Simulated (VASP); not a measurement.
# W (Fm-3m) in VASP: single point with LDA

Aim: the single point of W with LDA.

Program: VASP 6.6.1. These are calculated values, not measurements. Logs are shortened: lines on timing, memory, paths and dates and some standing lists are left out, and cuts for length are marked.

## (1) The cell of the first run

It takes space group Fm-3m (No. 225, cubic). Conventional cell: a = 4.060 Å, b = 4.060 Å, c = 4.060 Å, α = 90.00°, β = 90.00°, γ = 90.00°. Within 3.8 Å of W (site symmetry m-3m) lie 12 W at 2.87 Å.

This isn't the form of W at room conditions, which is bcc.

## (2) Single point, LDA

The input, INCAR:

```
PREC = Accurate
ENCUT = 500
EDIFF = 1E-6
ISMEAR = -1
SIGMA = 0.15
LREAL = F
LASPH = T
NELM = 120
ALGO = Normal
ISIF = 2
LWAVE = F
LCHARG = T
GGA = CA
LELF = T
LVHAR = T
NBANDS = 13
GGA_COMPAT = F
```

The input, KPOINTS:

```
Automatic mesh
0
Gamma
  12 12 12
```

The input, POSCAR:

```
W
1.0
    0.0000000000      2.0300000000      2.0300000000
    2.0300000000      0.0000000000      2.0300000000
    2.0300000000      2.0300000000      0.0000000000
W
1
Direct
    0.0000000000      0.0000000000      0.0000000000
```

Potentials or basis: VASP PAW LDA potentials, release 64 (W_sv).

Run with:

```bash
> cat potpaw_LDA.64/W_sv/POTCAR > POTCAR
> mpirun -np 1 vasp_std > vasp.out
```

OUTCAR:

```text
PREC = Accurate
   ENCUT = 500
   EDIFF = 1E-6
   ISMEAR = -1
   LREAL = F
   LASPH = T
   NELM = 120
   ISIF = 2
   GGA = CA

 ion  position               nearest neighbor table
   1  0.000  0.000  0.000-

  LATTYP: Found a face centered cubic cell.
 ALAT       =     4.0600000000

  Lattice vectors:

 A1 = (   0.0000000000,   2.0300000000,   2.0300000000)
 A2 = (   2.0300000000,   0.0000000000,   2.0300000000)
 A3 = (   2.0300000000,   2.0300000000,   0.0000000000)

Analysis of symmetry for initial positions (statically):
=====================================================================
 Subroutine PRICEL returns:
 Original cell was already a primitive cell.

 Routine SETGRP: Setting up the symmetry group for a
 face centered cubic supercell.

 Subroutine GETGRP returns: Found 48 space group operations
 (whereof 48 operations were pure point group operations)
 out of a pool of 48 trial point group operations.

The static configuration has the point symmetry O_h .

Analysis of symmetry for dynamics (positions and initial velocities):
=====================================================================
 Subroutine PRICEL returns:
 Original cell was already a primitive cell.

 Routine SETGRP: Setting up the symmetry group for a
 face centered cubic supercell.

 Subroutine GETGRP returns: Found 48 space group operations
 (whereof 48 operations were pure point group operations)
 out of a pool of 48 trial point group operations.

The dynamic configuration has the point symmetry O_h .

 Subroutine INISYM returns: Found 48 space group operations
 (whereof 48 operations are pure point group operations),
 and found     1 'primitive' translations

----------------------------------------------------------------------------------------

                                     Primitive cell

  volume of cell :      16.7309

  direct lattice vectors                    reciprocal lattice vectors
     0.000000000  2.030000000  2.030000000    -0.246305419  0.246305419  0.246305419
     2.030000000  0.000000000  2.030000000     0.246305419 -0.246305419  0.246305419
     2.030000000  2.030000000  0.000000000     0.246305419  0.246305419 -0.246305419

  length of vectors
     2.870853532  2.870853532  2.870853532     0.426613499  0.426613499  0.426613499

  position of ions in fractional coordinates (direct lattice)
     0.000000000  0.000000000  0.000000000

  ion indices of the primitive-cell ions
   primitive index   ion index
                 1           1

----------------------------------------------------------------------------------------

 KPOINTS: Automatic mesh

Automatic generation of k-mesh.
 Grid dimensions read from file:
 generate k-points for:   12   12   12

 Generating k-lattice:

  Cartesian coordinates                     Fractional coordinates (reciprocal lattice)
    -0.020525452  0.020525452  0.020525452     0.083333333  0.000000000  0.000000000
     0.020525452 -0.020525452  0.020525452     0.000000000  0.083333333  0.000000000
     0.020525452  0.020525452 -0.020525452     0.000000000  0.000000000  0.083333333

  Length of vectors
     0.035551125  0.035551125  0.035551125

  Shift w.r.t. Gamma in fractional coordinates (k-lattice)
     0.000000000  0.000000000  0.000000000

 Subroutine IBZKPT returns following result:
 ===========================================

 Found     72 irreducible k-points:

 Following reciprocal coordinates:
            Coordinates               Weight
  0.000000  0.000000  0.000000      1.000000
  0.083333  0.000000  0.000000      8.000000
  0.166667  0.000000  0.000000      8.000000
  0.250000  0.000000  0.000000      8.000000
  0.333333  0.000000  0.000000      8.000000
  0.416667  0.000000  0.000000      8.000000
[... 16 lines left out ...]
  0.500000  0.166667  0.000000     24.000000
 -0.416667  0.166667  0.000000     24.000000
 [... further k-points ...]
   k-points           NKPTS =     72   k-points in BZ     NKDIM =     72   number of bands    NBANDS=     13
   number of dos      NEDOS =    301   number of ions     NIONS =      1
   total plane-waves  NPLWV =  13824
   dimension x,y,z NGX =    24 NGY =   24 NGZ =   24
   dimension x,y,z NGXF=    48 NGYF=   48 NGZF=   48
   ions per type =               1
   NGX,Y,Z   is equivalent  to a cutoff of  13.90, 13.90, 13.90 a.u.
   NGXF,Y,Z  is equivalent  to a cutoff of  27.80, 27.80, 27.80 a.u.
 SYSTEM =  unknown system
   PREC   = accura    normal or accurate (medium, high low for compatibility)
   ISTART =      0    job   : 0-new  1-cont  2-samecut
   ICHARG =      2    charge: 1-file 2-atom 10-const
   ISPIN  =      1    spin polarized calculation?
   LNONCOLLINEAR =      F non collinear calculations
   LSORBIT =      F    spin-orbit coupling
   LASPH  =      T    aspherical Exc in radial PAW
   ENCUT  =  500.0 eV  36.75 Ry    6.06 a.u.   5.23  5.23  5.23*2*pi/ulx,y,z
   NELM   =    120;   NELMIN=  2; NELMDL= -5     # of ELM steps
   EDIFF  = 0.1E-05   stopping-criterion for ELM
   LREAL  =      F    real-space projection
   EDIFFG = 0.1E-04   stopping-criterion for IOM
   NSW    =      0    number of steps for IOM
   IBRION =     -1    ionic relax: 0-MD 1-quasi-New 2-CG
   NFREE  =      0    steps in history (QN), initial steepest desc. (CG)
   ISIF   =      2    stress and relaxation
   ISYM   =      2    0-nonsym 1-usesym 2-fastsym
   POTIM  = 0.5000    time-step for ionic-motion
   TEBEG  =    0.0;   TEEND  =   0.0 temperature during run
   PSTRESS=    0.0 pullay stress
   NELECT =      14.0000    total number of electrons
   NUPDOWN=      -1.0000    fix difference up-down
   EMIN   =  10.00;   EMAX   =-10.00  energy-range for DOS
   EFERMI =   0.00;   METHOD = LEGACY
   ISMEAR =    -1;   SIGMA  =   0.15  broadening in eV -4-tet -1-fermi 0-gaus
   EFERMI_NEDOS =   21; number of points for ismear=-14 and -15
   IALGO  =     38    algorithm
   IMIX   =      4    mixing-type and parameters
     AMIX     =   0.40;   BMIX     =  1.00
     AMIX_MAG =   1.60;   BMIX_MAG =  1.00
  volume/ion in A,a.u.               =      16.73       112.91
  Fermi-wavevector in a.u.,A,eV,Ry     =   1.542688  2.915258 32.380324  2.379887
  Thomas-Fermi vector in A             =   2.648457
   LORBIT       =      0    0 simple, 1 ext, 2 COOP (PROOUT), +10 PAW based schemes
   GGA     = CA    functional components
   LHFCALC =     F    Hartree Fock is set to
   AEXX    =    0.0000 exact exchange contribution
   IVDW    =     0    specifies the selected vdW correction
   LEPSILON=     F    determine dielectric tensor
   LRPA    =     F    only Hartree local field effects (RPA)
 non-spin polarized calculation
  energy-cutoff  :      500.00
  volume of cell :       16.73
 maximum number of plane-waves:       444
 NGX is ok and might be reduce to    24

 number of electron      14.0000002 magnetization

 Free energy of the ion-electron system (eV)
  ---------------------------------------------------
  ext. energy  EPLUGINS =         0.00000000
  ---------------------------------------------------
  free energy    TOTEN  =       -13.60773334 eV

  energy without entropy =      -13.52034536  energy(sigma->0) =      -13.56403935

 E-fermi :  10.1237     XC(G=0): -13.5175

 val. band max:       10.1067996956   @ k =   0.5000   0.1667   0.0833
 cond. band min:      10.1450143025   @ k =   0.4167   0.0000   0.0000
 fundamental gap:      0.0382146069
 Fermi energy:        10.1236933770

 k-point     1 :       0.0000    0.0000    0.0000
  band No.  band energies     occupation
      1     -63.1617      2.00000
      2     -27.0642      2.00000
      3     -27.0642      2.00000
      4     -27.0642      2.00000
      5       1.2845      2.00000
      6       9.5302      1.96246
      7       9.5302      1.96246
      8       9.5302      1.96246
      9      12.5352      0.00000
     10      12.5352      0.00000
     11      22.9373      0.00000
     12      27.9947      0.00000
     13      27.9947      0.00000

 k-point     2 :       0.0833    0.0000    0.0000
  band No.  band energies     occupation
      1     -63.1550      2.00000
      2     -27.1423      2.00000
      3     -27.0742      2.00000
      4     -27.0742      2.00000
      5       1.5817      2.00000
      6       9.3122      1.99110
      7       9.6655      1.90994
      8       9.6655      1.90994
      9      12.4178      0.00000
     10      12.4178      0.00000
     11      23.5204      0.00000
     12      26.8490      0.00000
     13      28.5490      0.00000

 k-point     3 :       0.1667    0.0000    0.0000
  band No.  band energies     occupation
      1     -63.1368      2.00000
      2     -27.3518      2.00000
      3     -27.1016      2.00000
      4     -27.1016      2.00000
      5       2.3980      2.00000
      6       8.8504      1.99959
      7       9.9342      1.55909
      8       9.9342      1.55909
      9      12.2810      0.00000
     10      12.2810      0.00000
     11      24.4412      0.00000
     12      25.6387      0.00000
     13      30.0990      0.00000
[... 305 lines left out ...]
 k-point    23 :       0.5000    0.1667    0.0000
  band No.  band energies     occupation
      1     -63.0530      2.00000
      2     -28.0489      2.00000
      3     -27.3781      2.00000
      4     -27.2752      2.00000
      5       5.5148      2.00000
      6       8.1227      2.00000
      7       9.4603      1.97628
      8      10.2933      0.48812
      9      15.0632      0.00000
     10      16.1524      0.00000
     11      19.7585      0.00000
     12      24.7894      0.00000
     13      27.8438      0.00000

 k-point    24 :      -0.4167    0.1667    0.0000
  band No.  band energies     occupation
      1     -63.0513      2.00000
      2     -28.0583      2.00000
      3     -27.4145      2.00000
      4     -27.2524      2.00000
      5       5.6011      2.00000
      6       8.1928      1.99999
      7       9.6916      1.89375
      8      10.1633      0.86864
      9      14.3877      0.00000
     10      16.7529      0.00000
     11      19.6909      0.00000
     12      24.7847      0.00000
     13      27.4704      0.00000

 [... further k-points ...]

------------------------ aborting loop because EDIFF is reached ----------------------------------------

  FORCE on cell =-STRESS in cart. coord.  units (eV):
  Direction    XX          YY          ZZ          XY          YZ          ZX
  --------------------------------------------------------------------------------------
  -------------------------------------------------------------------------------------
  Total       -1.7054667     -1.7054667     -1.7054667     -0.0000000     -0.0000000      0.0000000
  in kB     -163.3186257   -163.3186257   -163.3186257     -0.0000000     -0.0000000      0.0000000
  external PRESSURE =    -163.3186257 kB  Pullay stress =       0.0000000 kB

 VOLUME and BASIS-vectors are now :
 -----------------------------------------------------------------------------
  energy-cutoff  :      500.00
  volume of cell :       16.73
      direct lattice vectors                 reciprocal lattice vectors
     0.000000000  2.030000000  2.030000000    -0.246305419  0.246305419  0.246305419
     2.030000000  0.000000000  2.030000000     0.246305419 -0.246305419  0.246305419
     2.030000000  2.030000000  0.000000000     0.246305419  0.246305419 -0.246305419

 POSITION                                       TOTAL-FORCE (eV/Angst)
 -----------------------------------------------------------------------------------
      0.00000      0.00000      0.00000        -0.000000     -0.000000      0.000000
 -----------------------------------------------------------------------------------
    total drift:                               -0.000000      0.000000     -0.000000

  FREE ENERGIE OF THE ION-ELECTRON SYSTEM (eV)
  ---------------------------------------------------
  free  energy   TOTEN  =       -13.6077333367 eV

  energy  without entropy=      -13.5203453559  energy(sigma->0) =      -13.56403935
```

Wall time 9.9 s (1 thread of Intel Xeon 8481C, shared host); peak memory 0.14 GiB.

What came out:

- Free energy: -13.6077 eV
- Pressure: -16.3 GPa
- Band gap on the k mesh: zero (bands 7 and 8 overlap by 3.64 eV)

Caveat: the cell stands under tension; spin-orbit coupling is left out, which moves the levels of the heavy elements.

The gap in the log of VASP goes by the Fermi energy; the results here count the filled bands.